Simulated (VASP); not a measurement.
# SiNi20 in VASP: single point with LDA

Aim: the single point of SiNi20 with LDA.

Program: VASP 6.6.1. These are calculated values, not measurements. Logs are shortened: lines on timing, memory, paths and dates and some standing lists are left out, and cuts for length are marked.

### 1 The cell of the first run

The cell holds a slab with vacuum, 21 atoms: a = 4.316 Å, b = 4.316 Å, c = 25.207 Å, α = 90.00°, β = 90.00°, γ = 120.00°.

### 2 Single point, LDA, collinear spin, ferromagnetic start

Input file INCAR:

```
SYSTEM = SiNi20
PREC = Accurate
ENCUT = 520
EDIFF = 1E-6
ISMEAR = 0
SIGMA = 0.1
LREAL = Auto
LASPH = .TRUE.
NELM = 150
ALGO = Normal
ISIF = 2
LWAVE = .FALSE.
LCHARG = .FALSE.
ISPIN = 2
MAGMOM = 0.7 0.7 0.7 0.7 0.7 0.7 0.7 0.7 0.7 0.7 0.7 0.7 0.7 0.7 0.7 0.7 0.7 0.7 0.7 0.7 0.7
LORBIT = 11
LMAXMIX = 4
LDIPOL = .TRUE.
IDIPOL = 3
DIPOL = 0.5 0.5 0.491
NBANDS = 122
LUSENCCL = .FALSE.
```

Input file KPOINTS:

```
Automatic mesh
0
G
  9 9 1
  0 0 0
```

Input file POSCAR:

```
SiNi20
1.0
    3.7377664454      2.1580004634      0.0000000000
   -3.7377664454      2.1580004634      0.0000000000
    0.0000000000      0.0000000000     25.2074940917
Ni Si
20 1
Direct
    0.0000000000      0.0000000000      0.2578598244
    0.3333333333      0.6666666667      0.2578598244
    0.6666666666      0.3333333333      0.2578598244
    0.3333333333      0.3333333333      0.3385732163
    0.6666666667      0.0000000000      0.3385732163
    1.0000000000      0.6666666667      0.3385732163
    0.3333333333      0.0000000000      0.4148731227
    0.6666666667      0.6666666667      0.4148653777
    0.0000000000      0.3333333333      0.4148653777
    0.0001232278      0.0000000000      0.4918229402
    0.3333333333      0.6667898945      0.4918229402
    0.6665434389      0.3332101055      0.4918229402
    0.3333333333      0.3293855794      0.5690494705
    0.6627189127      0.0000000000      0.5690494705
    1.0039477539      0.6706144206      0.5690494705
    0.6666666667      0.6666666667      0.6450360021
    0.0000000000      0.3333333333      0.6450360021
    0.0054678433      0.0000000000      0.7199678708
    0.3333333333      0.6721345100      0.7199678708
    0.6611988234      0.3278654900      0.7199678708
    0.3333333333      0.0000000000      0.6454593400
```

Potentials or basis: VASP PAW LDA potentials, release 64 (Ni, Si).

On the command line:

```sh
cat potpaw_LDA.64/Ni/POTCAR potpaw_LDA.64/Si/POTCAR > POTCAR
mpirun -np 1 vasp_std > vasp.out
```

OUTCAR:

```text
SYSTEM = SiNi20
   PREC = Accurate
   ENCUT = 520
   EDIFF = 1E-6
   ISMEAR = 0
   LREAL = Auto
   LASPH = .TRUE.
   NELM = 150
   ISIF = 2
   ISPIN = 2
   LORBIT = 11

 ion  position               nearest neighbor table
   1  0.000  0.000  0.258-   3 2.49   2 2.49   2 2.49   3 2.49   2 2.49   3 2.49   4 2.49   5 2.49
                             6 2.49
   2  0.333  0.667  0.258-   3 2.49   1 2.49   3 2.49   1 2.49   1 2.49   3 2.49   6 2.49   5 2.49
                             4 2.49
   3  0.667  0.333  0.258-   2 2.49   1 2.49   2 2.49   1 2.49   1 2.49   2 2.49   4 2.49   5 2.49
                             6 2.49
   4  0.333  0.333  0.339-   9 2.40   8 2.40   7 2.40   6 2.49   5 2.49   5 2.49   6 2.49   6 2.49
                             5 2.49   1 2.49   3 2.49   2 2.49
   5  0.667  0.000  0.339-   9 2.40   8 2.40   7 2.40   4 2.49   6 2.49   6 2.49   4 2.49   6 2.49
                             4 2.49   1 2.49   2 2.49   3 2.49
   6  0.000  0.667  0.339-   8 2.40   9 2.40   7 2.40   4 2.49   5 2.49   5 2.49   5 2.49   4 2.49
                             4 2.49   2 2.49   1 2.49   3 2.49
   7  0.333  0.000  0.415-   6 2.40   4 2.40   5 2.40  10 2.41  11 2.41  12 2.41   8 2.49   9 2.49
                             9 2.49   9 2.49   8 2.49   8 2.49
   8  0.667  0.667  0.415-   5 2.40   6 2.40   4 2.40  10 2.42  12 2.42  11 2.42   9 2.49   9 2.49
                             9 2.49   7 2.49   7 2.49   7 2.49
   9  0.000  0.333  0.415-   5 2.40   4 2.40   6 2.40  10 2.42  12 2.42  11 2.42   8 2.49   8 2.49
[... 11 lines left out ...]
  15  0.004  0.671  0.569-  21 2.39  16 2.40  17 2.40  10 2.42  11 2.42  12 2.43  13 2.46  14 2.46
                            14 2.51  13 2.51  14 2.51  13 2.51
  16  0.667  0.667  0.645-  18 2.38  20 2.38  19 2.38  15 2.40  14 2.40  13 2.40  17 2.49  17 2.49
                            17 2.49  21 2.49  21 2.49  21 2.49
  17  0.000  0.333  0.645-  20 2.38  18 2.38  19 2.38  13 2.40  14 2.40  15 2.40  16 2.49  16 2.49
                            16 2.49  21 2.49  21 2.49  21 2.49
  18  0.005  0.000  0.720-  21 2.35  16 2.38  17 2.38  19 2.45  20 2.45  20 2.51  20 2.51  19 2.51
                            19 2.51
  19  0.333  0.672  0.720-  21 2.35  17 2.38  16 2.38  20 2.45  18 2.45  20 2.51  18 2.51  18 2.51
                            20 2.51
  20  0.661  0.328  0.720-  21 2.35  17 2.38  16 2.38  19 2.45  18 2.45  19 2.51  18 2.51  18 2.51
                            19 2.51
  21  0.333  0.000  0.645-  18 2.35  19 2.35  20 2.35  15 2.39  13 2.39  14 2.39  16 2.49  17 2.49
                            17 2.49  17 2.49  16 2.49  16 2.49

  LATTYP: Found a hexagonal cell.
 ALAT       =     4.3160009268
 C/A-ratio  =     5.8404746707

  Lattice vectors:

 A1 = (   3.7377664454,   2.1580004634,   0.0000000000)
 A2 = (  -3.7377664454,   2.1580004634,   0.0000000000)
 A3 = (   0.0000000000,   0.0000000000,  25.2074940917)

Analysis of symmetry for initial positions (statically):
=====================================================================
 Subroutine PRICEL returns:
 Original cell was already a primitive cell.

 Routine SETGRP: Setting up the symmetry group for a
[... 228 lines left out ...]
      2      -5.9973      1.00000
      3      -5.0015      1.00000
      4      -3.9347      1.00000
      5      -2.9883      1.00000
      6      -2.3323      1.00000
[... 1393 lines left out ...]
    113       3.5498      0.00000
    114       3.8977      0.00000
 Fermi energy:         2.8693125651

 spin component 2

 k-point     1 :       0.0000    0.0000    0.0000
  band No.  band energies     occupation
      1      -8.0364      1.00000
      2      -5.9567      1.00000
      3      -4.9648      1.00000
      4      -3.8898      1.00000
      5      -2.9104      1.00000
      6      -2.1901      1.00000
[... 1393 lines left out ...]
    113       3.8386      0.00000
    114       4.1858      0.00000
 [bands above 114 left out]

------------------------ aborting loop because EDIFF is reached ----------------------------------------

 vacuum level on the upper side and lower side of the slab       (xc-potential included)        -0.018         0.005

  FORCE on cell =-STRESS in cart. coord.  units (eV):
  Direction    XX          YY          ZZ          XY          YZ          ZX
  --------------------------------------------------------------------------------------
  -------------------------------------------------------------------------------------
  Total      -22.7859866    -22.7859866     -4.1519853      0.0000000      0.0000000      0.0000000
  in kB      -89.7749261    -89.7749261    -16.3584830      0.0000000      0.0000000      0.0000000
  external PRESSURE =     -65.3027784 kB  Pullay stress =       0.0000000 kB

 VOLUME and BASIS-vectors are now :
 -----------------------------------------------------------------------------
  energy-cutoff  :      520.00
  volume of cell :      406.65
      direct lattice vectors                 reciprocal lattice vectors
     3.737766445  2.158000463  0.000000000     0.133769728  0.231695965 -0.000000000
    -3.737766445  2.158000463  0.000000000    -0.133769728  0.231695965  0.000000000
     0.000000000  0.000000000 25.207494092     0.000000000 -0.000000000  0.039670742

 POSITION                                       TOTAL-FORCE (eV/Angst)
 -----------------------------------------------------------------------------------
      0.00000      0.00000      6.50000        -0.012033     -0.006947      0.702936
     -1.24592      2.15800      6.50000         0.012033     -0.006947      0.702936
      1.24592      2.15800      6.50000        -0.000000      0.013894      0.702936
      0.00000      1.43867      8.53458        -0.004818      0.002782     -0.705488
      2.49184      1.43867      8.53458         0.004818      0.002782     -0.705488
     -2.49184      1.43867      8.53458        -0.000000     -0.005563     -0.705488
[... 13 lines left out ...]
      1.24592      2.13440     18.14859        -0.000000      0.001009      0.012948
      1.24592      0.71933     16.27041        -0.000000     -0.000000     -0.008334
 -----------------------------------------------------------------------------------
    total drift:                                0.000056      0.000035     -0.006097

  FREE ENERGIE OF THE ION-ELECTRON SYSTEM (eV)
  ---------------------------------------------------
  free  energy   TOTEN  =      -134.0602394472 eV

  energy  without entropy=     -133.8750877930  energy(sigma->0) =     -133.96766362

 vacuum level on the upper side and lower side of the slab         8.259         8.284

 total charge

# of ion       s       p       d       tot
------------------------------------------
    1        0.488   0.374   8.318   9.180
    2        0.488   0.374   8.318   9.180
    3        0.488   0.374   8.318   9.180
    4        0.505   0.514   8.337   9.356
    5        0.505   0.514   8.337   9.356
    6        0.505   0.514   8.337   9.356
[... 13 lines left out ...]
   20        0.498   0.424   8.388   9.310
   21        0.714   0.871   0.000   1.585
--------------------------------------------------
tot         10.850  10.822 167.301 188.973

 magnetization (x)

# of ion       s       p       d       tot
------------------------------------------
    1       -0.004  -0.017   0.651   0.630
    2       -0.004  -0.017   0.651   0.630
    3       -0.004  -0.017   0.651   0.630
    4       -0.005  -0.019   0.666   0.641
    5       -0.005  -0.019   0.666   0.641
    6       -0.005  -0.019   0.666   0.641
[... 13 lines left out ...]
   20       -0.002  -0.006   0.223   0.216
   21       -0.001  -0.009   0.000  -0.010
--------------------------------------------------
tot         -0.077  -0.286   9.586   9.223
```

It took 26 min on 1 × NVIDIA H100 80GB with 1 thread of Intel Xeon Platinum 8481C at 2.70GHz (Sapphire Rapids), shared host; peak memory 1.9 GiB.

Results:

| Property | Result |
| --- | --- |
| Free energy | -134.0602 eV |
| Largest force | 0.706 eV/Å |
| Net moment | 9.13 μB per cell |
| Site moments | Ni +0.63, +0.64, +0.61, +0.59, +0.54, +0.33, +0.18, +0.22 (each value once); Si -0.01 μB |
| Valence electrons inside the program's atomic spheres | Ni 9.18, 9.36, 9.40, 9.41, 9.46, 9.53, 9.31 (each value once); Si 1.58 |

Forces on the atoms (eV/Å):
```
Ni  -0.012 -0.007  0.703
Ni   0.012 -0.007  0.703
Ni   0.000  0.014  0.703
Ni  -0.005  0.003 -0.705
Ni   0.005  0.003 -0.705
Ni   0.000 -0.006 -0.705
Ni   0.000  0.000  0.002
Ni   0.000  0.000  0.007
Ni   0.000  0.000  0.007
Ni  -0.001 -0.001  0.000
Ni   0.001 -0.001  0.000
Ni   0.000  0.001  0.000
Ni   0.001 -0.001 -0.011
Ni  -0.001 -0.001 -0.011
Ni   0.000  0.002 -0.011
Ni   0.000  0.000 -0.002
Ni   0.000  0.000 -0.002
Ni  -0.001 -0.001  0.013
Ni   0.001 -0.001  0.013
Ni   0.000  0.001  0.013
Si   0.000  0.000 -0.008
```
